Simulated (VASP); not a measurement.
# VAu (R-3m) in VASP: a series of runs

The runs below take VAu through single point, with r2SCAN.

Program: VASP 6.6.1. These are calculated values, not measurements. Logs are shortened: lines on timing, memory, paths and dates and some standing lists are left out, and cuts for length are marked.

## Step 1: The cell of the first run

The structure is trigonal, space group R-3m (No. 166). Conventional cell: a = 2.897 Å, b = 2.897 Å, c = 13.324 Å, α = 90.00°, β = 90.00°, γ = 120.00°. Au (site symmetry -3m) has 6 V at 2.78 Å and 6 Au at 2.90 Å within 3.7 Å. V (site symmetry -3m) has 6 Au at 2.78 Å and 6 V at 2.90 Å within 3.7 Å.

## Step 2: Single point, r2SCAN, collinear spin, ferromagnetic start

File POSCAR:

```
VAu
1.0
    1.4483571133      0.8362093692      4.4412091806
   -1.4483571133      0.8362093692      4.4412091806
    0.0000000000     -1.6724187385      4.4412091806
Au V
1 1
Direct
    0.0000000000      0.0000000000      0.0000000000
    0.5000000000      0.5000000000      0.5000000000
```

File INCAR.step1:

```
SYSTEM = VAu
ALGO = Normal
EDIFF = 1E-4
ENCUT = 520
GGA = PE
ISMEAR = -1
ISPIN = 2
LASPH = .TRUE.
LCHARG = .FALSE.
LMAXMIX = 4
LREAL = .FALSE.
LWAVE = .TRUE.
MAGMOM = 0 2
NBANDS = 23
NELM = 150
PREC = Accurate
SIGMA = 0.05
```

File INCAR.step2:

```
SYSTEM = VAu
ALGO = Normal
EDIFF = 1E-6
ENCUT = 520
ISIF = 2
ISMEAR = -1
ISPIN = 2
ISTART = 1
LASPH = .TRUE.
LCHARG = .FALSE.
LMAXMIX = 4
LMIXTAU = .TRUE.
LORBIT = 11
LREAL = .FALSE.
LWAVE = .FALSE.
MAGMOM = 0 2
METAGGA = R2SCAN
NBANDS = 23
NELM = 150
PREC = Accurate
SIGMA = 0.05
```

File KPOINTS:

```
k-points
0
G
  11 11 11
  0 0 0
```

Potentials or basis: VASP PAW PBE potentials, release 64 (Au, V_sv).

Started as:

```
$ cat potpaw_PBE.64/Au/POTCAR potpaw_PBE.64/V_sv/POTCAR > POTCAR
$ cp INCAR.step1 INCAR
$ mpirun -np 1 vasp_std > vasp.out
$ cp INCAR.step2 INCAR
$ mpirun -np 1 vasp_std > vasp.out
```

OUTCAR:

```text
SYSTEM = VAu
   EDIFF = 1E-6
   ENCUT = 520
   ISIF = 2
   ISMEAR = -1
   ISPIN = 2
   ISTART = 1
   LASPH = .TRUE.
   LORBIT = 11
   LREAL = .FALSE.
   METAGGA = R2SCAN
   NELM = 150
   PREC = Accurate

 ion  position               nearest neighbor table
   1  0.000  0.000  0.000-   2 2.78   2 2.78   2 2.78   2 2.78   2 2.78   2 2.78
   2  0.500  0.500  0.500-   1 2.78   1 2.78   1 2.78   1 2.78   1 2.78   1 2.78

  LATTYP: Found a trigonal (rhomboedric) cell.
 ALAT       =     4.7456636441
 COS(alpha) =     0.8137109185

  Lattice vectors:

 A1 = (   1.4483571133,   0.8362093692,   4.4412091806)
 A2 = (  -1.4483571133,   0.8362093692,   4.4412091806)
 A3 = (   0.0000000000,  -1.6724187385,   4.4412091806)

Analysis of symmetry for initial positions (statically):
=====================================================================
 Subroutine PRICEL returns:
 Original cell was already a primitive cell.

 Routine SETGRP: Setting up the symmetry group for a
 trigonal (rhombohedral) supercell.

 Subroutine GETGRP returns: Found 12 space group operations
 (whereof 12 operations were pure point group operations)
 out of a pool of 12 trial point group operations.

The static configuration has the point symmetry D_3d.

Analysis of symmetry for dynamics (positions and initial velocities):
=====================================================================
 Subroutine PRICEL returns:
 Original cell was already a primitive cell.

 Routine SETGRP: Setting up the symmetry group for a
 trigonal (rhombohedral) supercell.

 Subroutine GETGRP returns: Found 12 space group operations
 (whereof 12 operations were pure point group operations)
 out of a pool of 12 trial point group operations.

The dynamic configuration has the point symmetry D_3d.

Analysis of structural, dynamic, and magnetic symmetry:
=====================================================================
 Subroutine PRICEL returns:
 Original cell was already a primitive cell.

 Routine SETGRP: Setting up the symmetry group for a
 trigonal (rhombohedral) supercell.

 Subroutine GETGRP returns: Found 12 space group operations
 (whereof 12 operations were pure point group operations)
 out of a pool of 12 trial point group operations.

The overall configuration has the point symmetry D_3d.

 Subroutine INISYM returns: Found 12 space group operations
 (whereof 12 operations are pure point group operations),
 and found     1 'primitive' translations

----------------------------------------------------------------------------------------

[... 114 lines left out ...]
  Fermi-wavevector in a.u.,A,eV,Ry     =   1.483193  2.802827 29.930913  2.199860
  Thomas-Fermi vector in A             =   2.596885
   LORBIT       =     11    0 simple, 1 ext, 2 COOP (PROOUT), +10 PAW based schemes
   METAGGA = R2SCAN    functional components
   LHFCALC =     F    Hartree Fock is set to
   AEXX    =    0.0000 exact exchange contribution
   IVDW    =     0    specifies the selected vdW correction
   LEPSILON=     F    determine dielectric tensor
   LRPA    =     F    only Hartree local field effects (RPA)
 spin polarized calculation
  energy-cutoff  :      520.00
  volume of cell :       32.27
 maximum number of plane-waves:       892
   NGX = 17   NGY = 17   NGZ = 17

 number of electron      24.0000003 magnetization       0.0003163

 Free energy of the ion-electron system (eV)
  ---------------------------------------------------
  ext. energy  EPLUGINS =         0.00000000
  ---------------------------------------------------
  free energy    TOTEN  =       -64.21121972 eV

  energy without entropy =      -64.19476486  energy(sigma->0) =      -64.20299229

 E-fermi :   9.2091     XC(G=0): -13.5655

 val. band max:        9.2025460883   @ k =  -0.4545   0.3636   0.3636
 cond. band min:       9.2139350978   @ k =   0.2727   0.0909   0.0000
 fundamental gap:      0.0113890096
 Fermi energy:         9.2090679964

 spin component 1

 k-point     1 :       0.0000    0.0000    0.0000
  band No.  band energies     occupation
      1     -57.8579      1.00000
      2     -30.6985      1.00000
      3     -30.3003      1.00000
      4     -30.3003      1.00000
      5      -0.2212      1.00000
      6       2.5008      1.00000
[... 613 lines left out ...]
     22      29.1756      0.00000
     23      30.1772      0.00000

 [... further k-points ...]

 spin component 2

 k-point     1 :       0.0000    0.0000    0.0000
  band No.  band energies     occupation
      1     -57.8576      1.00000
      2     -30.6982      1.00000
      3     -30.2999      1.00000
      4     -30.2999      1.00000
      5      -0.2211      1.00000
      6       2.5008      1.00000
[... 613 lines left out ...]
     22      29.1757      0.00000
     23      30.1773      0.00000

 [... further k-points ...]

------------------------ aborting loop because EDIFF is reached ----------------------------------------

  FORCE on cell =-STRESS in cart. coord.  units (eV):
  Direction    XX          YY          ZZ          XY          YZ          ZX
  --------------------------------------------------------------------------------------
  -------------------------------------------------------------------------------------
  Total       -2.1317006     -2.1317006      0.4010420      0.0000000     -0.0000000      0.0000000
  in kB     -105.8263034   -105.8263034     19.9093572      0.0000000     -0.0000000      0.0000000
  external PRESSURE =     -63.9144166 kB  Pullay stress =       0.0000000 kB

 VOLUME and BASIS-vectors are now :
 -----------------------------------------------------------------------------
  energy-cutoff  :      520.00
  volume of cell :       32.27
      direct lattice vectors                 reciprocal lattice vectors
     1.448357113  0.836209369  4.441209181     0.345218728  0.199312125  0.075054635
    -1.448357113  0.836209369  4.441209181    -0.345218728  0.199312125  0.075054635
     0.000000000 -1.672418739  4.441209181     0.000000000 -0.398624251  0.075054635

 POSITION                                       TOTAL-FORCE (eV/Angst)
 -----------------------------------------------------------------------------------
      0.00000      0.00000      0.00000         0.000000      0.000000      0.000000
      0.00000     -0.00000      6.66181         0.000000     -0.000000     -0.000000
 -----------------------------------------------------------------------------------
    total drift:                                0.000000     -0.000000      0.000000

  FREE ENERGIE OF THE ION-ELECTRON SYSTEM (eV)
  ---------------------------------------------------
  free  energy   TOTEN  =       -64.2112197208 eV

  energy  without entropy=      -64.1947648616  energy(sigma->0) =      -64.20299229

 total charge

# of ion       s       p       d       tot
------------------------------------------
    1        0.662   0.488   8.638   9.788
    2        2.261   6.166   2.888  11.314
--------------------------------------------------
tot          2.923   6.654  11.526  21.102

 magnetization (x)

# of ion       s       p       d       tot
------------------------------------------
    1       -0.000   0.000   0.000  -0.000
    2        0.000   0.000   0.000   0.000
--------------------------------------------------
tot          0.000   0.000   0.000   0.000
```

OUTCAR.step1:

```text
SYSTEM = VAu
   EDIFF = 1E-4
   ENCUT = 520
   GGA = PE
   ISMEAR = -1
   ISPIN = 2
   LASPH = .TRUE.
   LREAL = .FALSE.
[... 1488 lines left out ...]
      0.00000      0.00000      0.00000         0.000000      0.000000      0.000000
      0.00000     -0.00000      6.66181        -0.000000     -0.000000     -0.000000
 -----------------------------------------------------------------------------------
    total drift:                                0.000000     -0.000000      0.000000

  FREE ENERGIE OF THE ION-ELECTRON SYSTEM (eV)
  ---------------------------------------------------
  free  energy   TOTEN  =       -11.7719901374 eV

  energy  without entropy=      -11.7532177371  energy(sigma->0) =      -11.76260394
```

Run time: 10 min. Hardware: 1 thread of Intel Xeon 6975P-C (Granite Rapids), shared host; peak memory 0.39 GiB.

Results:

```yaml
Free_energy: -64.2112 eV
Pressure: -6.4 GPa
Band_gap_on_the_k_mesh: zero (filled and empty bands overlap)
Net_moment: 0.00 μB per cell
Valence_electrons_inside_the_program's_atomic_spheres: Au 9.79; V 11.31
```

Levels at points of the mesh, in eV from the Fermi level:
Spin up:
```csv
k point,band 8,band 9,band 10,band 11,band 12,band 13,band 14,band 15,band 16,band 17
"(0.00, 0.00, 0.00)",-5.16,-4.03,-4.03,-1.34,-0.03,0.56,0.56,1.76,1.76,6.72
```
Spin down:
```csv
k point,band 9,band 10,band 11,band 12,band 13,band 14,band 15,band 16
"(0.00, 0.00, 0.00)",-4.03,-4.03,-1.33,-0.03,0.56,0.56,1.76,1.76
```

Caveat: the stress differs along the axes, from -11 to 2 GPa; the moments typed at the start vanished in this run; the PAW data sets were made with another functional, which shifts forces and pressure a little; spin-orbit coupling is left out, which moves the levels of the heavy elements.

## Step 3: Single point, r2SCAN, collinear spin, ferromagnetic start

This run uses another cell than the first one, of 16.35 Å³/atom.

File POSCAR:

```
VAu
1.0
    1.4557552660      0.8404806947      4.4538293919
   -1.4557552660      0.8404806947      4.4538293919
    0.0000000000     -1.6809613894      4.4538293919
Au V
1 1
Direct
    0.0000000000      0.0000000000      0.0000000000
    0.5000000000      0.5000000000      0.5000000000
```

File INCAR.step1:

```
  ALGO = Normal
  EDIFF = 1E-4
  ENCUT = 520
  GGA = PE
  ISMEAR = -1
  ISPIN = 2
  LASPH = True
  LCHARG = False
  LMAXMIX = 4
  LREAL = False
  LWAVE = True
  MAGMOM = 0 2
  NBANDS = 23
  NELM = 150
  PREC = Accurate
  SIGMA = 0.05
```

File INCAR.step2:

```
  ALGO = Normal
  EDIFF = 1E-6
  ENCUT = 520
  ISIF = 2
  ISMEAR = -1
  ISPIN = 2
  ISTART = 1
  LASPH = True
  LCHARG = True
  LELF = True
  LMAXMIX = 4
  LMIXTAU = True
  LORBIT = 11
  LREAL = False
  LVHAR = True
  LWAVE = False
  MAGMOM = 0 2
  METAGGA = R2SCAN
  NBANDS = 23
  NELM = 150
  PREC = Accurate
  SIGMA = 0.05
```

File KPOINTS:

```
k-points
0
Gamma
  11 11 11
```

Potentials or basis: VASP PAW PBE potentials, release 64 (Au, V_sv).

Started as:

```
$ cat potpaw_PBE.64/Au/POTCAR potpaw_PBE.64/V_sv/POTCAR > POTCAR
$ cp INCAR.step1 INCAR
$ mpirun -np 1 vasp_std > vasp.out
$ cp INCAR.step2 INCAR
$ mpirun -np 1 vasp_std > vasp.out
```

OUTCAR:

```text
EDIFF = 1E-6
   ENCUT = 520
   ISIF = 2
   ISMEAR = -1
   ISPIN = 2
   ISTART = 1
   LASPH = True
   LORBIT = 11
   LREAL = False
   METAGGA = R2SCAN
   NELM = 150
   PREC = Accurate

 ion  position               nearest neighbor table
   1  0.000  0.000  0.000-   2 2.79   2 2.79   2 2.79   2 2.79   2 2.79   2 2.79
   2  0.500  0.500  0.500-   1 2.79   1 2.79   1 2.79   1 2.79   1 2.79   1 2.79

  LATTYP: Found a trigonal (rhomboedric) cell.
 ALAT       =     4.7604860513
 COS(alpha) =     0.8129730716

  Lattice vectors:

 A1 = (   1.4557552660,   0.8404806947,   4.4538293919)
 A2 = (  -1.4557552660,   0.8404806947,   4.4538293919)
 A3 = (   0.0000000000,  -1.6809613894,   4.4538293919)

Analysis of symmetry for initial positions (statically):
=====================================================================
 Subroutine PRICEL returns:
 Original cell was already a primitive cell.

 Routine SETGRP: Setting up the symmetry group for a
 trigonal (rhombohedral) supercell.

 Subroutine GETGRP returns: Found 12 space group operations
 (whereof 12 operations were pure point group operations)
 out of a pool of 12 trial point group operations.

The static configuration has the point symmetry D_3d.

Analysis of symmetry for dynamics (positions and initial velocities):
=====================================================================
 Subroutine PRICEL returns:
 Original cell was already a primitive cell.

 Routine SETGRP: Setting up the symmetry group for a
 trigonal (rhombohedral) supercell.

 Subroutine GETGRP returns: Found 12 space group operations
 (whereof 12 operations were pure point group operations)
 out of a pool of 12 trial point group operations.

The dynamic configuration has the point symmetry D_3d.

Analysis of structural, dynamic, and magnetic symmetry:
=====================================================================
 Subroutine PRICEL returns:
 Original cell was already a primitive cell.

[... 148 lines left out ...]
  ext. energy  EPLUGINS =         0.00000000
  ---------------------------------------------------
  free energy    TOTEN  =       -64.18836961 eV

  energy without entropy =      -64.17161703  energy(sigma->0) =      -64.17999332

 E-fermi :   9.0227     XC(G=0): -13.4808

 val. band max:        9.0212734796   @ k =  -0.4545   0.3636   0.3636
 cond. band min:       9.0280902810   @ k =   0.0000   0.0000   0.0000
 fundamental gap:      0.0068168014
 Fermi energy:         9.0226676680

 spin component 1

 k-point     1 :       0.0000    0.0000    0.0000
  band No.  band energies     occupation
      1     -58.0611      1.00000
      2     -30.8985      1.00000
      3     -30.5106      1.00000
      4     -30.5106      1.00000
      5      -0.2913      1.00000
      6       2.4082      1.00000
[... 613 lines left out ...]
     22      28.8940      0.00000
     23      29.8407      0.00000

 [... further k-points ...]

 spin component 2

 k-point     1 :       0.0000    0.0000    0.0000
  band No.  band energies     occupation
      1     -58.0608      1.00000
      2     -30.8983      1.00000
      3     -30.5103      1.00000
      4     -30.5103      1.00000
      5      -0.2913      1.00000
      6       2.4083      1.00000
[... 613 lines left out ...]
     22      28.8940      0.00000
     23      29.8407      0.00000

 [... further k-points ...]

------------------------ aborting loop because EDIFF is reached ----------------------------------------

  FORCE on cell =-STRESS in cart. coord.  units (eV):
  Direction    XX          YY          ZZ          XY          YZ          ZX
  --------------------------------------------------------------------------------------
  -------------------------------------------------------------------------------------
  Total       -2.5030104     -2.5030104     -0.0307426      0.0000000      0.0000000      0.0000000
  in kB     -122.6513405   -122.6513405     -1.5064323      0.0000000      0.0000000      0.0000000
  external PRESSURE =     -82.2697044 kB  Pullay stress =       0.0000000 kB

 VOLUME and BASIS-vectors are now :
 -----------------------------------------------------------------------------
  energy-cutoff  :      520.00
  volume of cell :       32.70
      direct lattice vectors                 reciprocal lattice vectors
     1.455755266  0.840480695  4.453829392     0.343464325  0.198299221  0.074841963
    -1.455755266  0.840480695  4.453829392    -0.343464325  0.198299221  0.074841963
     0.000000000 -1.680961389  4.453829392     0.000000000 -0.396598441  0.074841963

 POSITION                                       TOTAL-FORCE (eV/Angst)
 -----------------------------------------------------------------------------------
      0.00000      0.00000      0.00000         0.000000     -0.000000      0.000000
      0.00000      0.00000      6.68074        -0.000000      0.000000     -0.000000
 -----------------------------------------------------------------------------------
    total drift:                                0.000000     -0.000000      0.000000

  FREE ENERGIE OF THE ION-ELECTRON SYSTEM (eV)
  ---------------------------------------------------
  free  energy   TOTEN  =       -64.1883696052 eV

  energy  without entropy=      -64.1716170333  energy(sigma->0) =      -64.17999332

 total charge

# of ion       s       p       d       tot
------------------------------------------
    1        0.659   0.475   8.637   9.772
    2        2.258   6.162   2.878  11.297
--------------------------------------------------
tot          2.917   6.637  11.515  21.069

 magnetization (x)

# of ion       s       p       d       tot
------------------------------------------
    1       -0.000   0.000   0.000  -0.000
    2        0.000   0.000   0.000   0.000
--------------------------------------------------
tot         -0.000   0.000   0.000   0.000
```

OUTCAR.step1:

```text
EDIFF = 1E-4
   ENCUT = 520
   GGA = PE
   ISMEAR = -1
   ISPIN = 2
[... 1492 lines left out ...]
      0.00000      0.00000      0.00000        -0.000000     -0.000000     -0.000000
      0.00000      0.00000      6.68074         0.000000      0.000000      0.000000
 -----------------------------------------------------------------------------------
    total drift:                                0.000000     -0.000000      0.000000

  FREE ENERGIE OF THE ION-ELECTRON SYSTEM (eV)
  ---------------------------------------------------
  free  energy   TOTEN  =       -11.7578079019 eV

  energy  without entropy=      -11.7386653589  energy(sigma->0) =      -11.74823663
```

Run time: 11 min. Hardware: 1 thread of Intel Xeon 6975P-C (Granite Rapids), shared host; peak memory 0.38 GiB.

What came out:

| Item | Value |
| --- | --- |
| Free energy | -64.1884 eV |
| Pressure | -8.2 GPa |
| Band gap on the k mesh | zero (filled and empty bands overlap) |
| Net moment | 0.00 μB per cell |
| Valence electrons inside the program's atomic spheres | Au 9.77; V 11.30 |

Stress tensor (GPa, compression positive):
```
-12.27   0.00   0.00
  0.00 -12.27   0.00
  0.00   0.00  -0.15
```

Levels at points of the mesh, in eV from the Fermi level:
Spin up:
| k point | band 9 | band 10 | band 11 | band 12 | band 13 | band 14 | band 15 | band 16 |
| --- | --- | --- | --- | --- | --- | --- | --- | --- |
| (0.00, 0.00, 0.00) | -3.99 | -3.99 | -1.31 | 0.01 | 0.55 | 0.55 | 1.73 | 1.73 |
Spin down:
```
           k point  band 10  band 11  band 12  band 13  band 14  band 15
(0.00, 0.00, 0.00)    -3.99    -1.31     0.01     0.55     0.55     1.73
```

Caveat: the stress differs along the axes, from -12 to -0 GPa; the moments typed at the start vanished in this run; the PAW data sets were made with another functional, which shifts forces and pressure a little; spin-orbit coupling is left out, which moves the levels of the heavy elements.
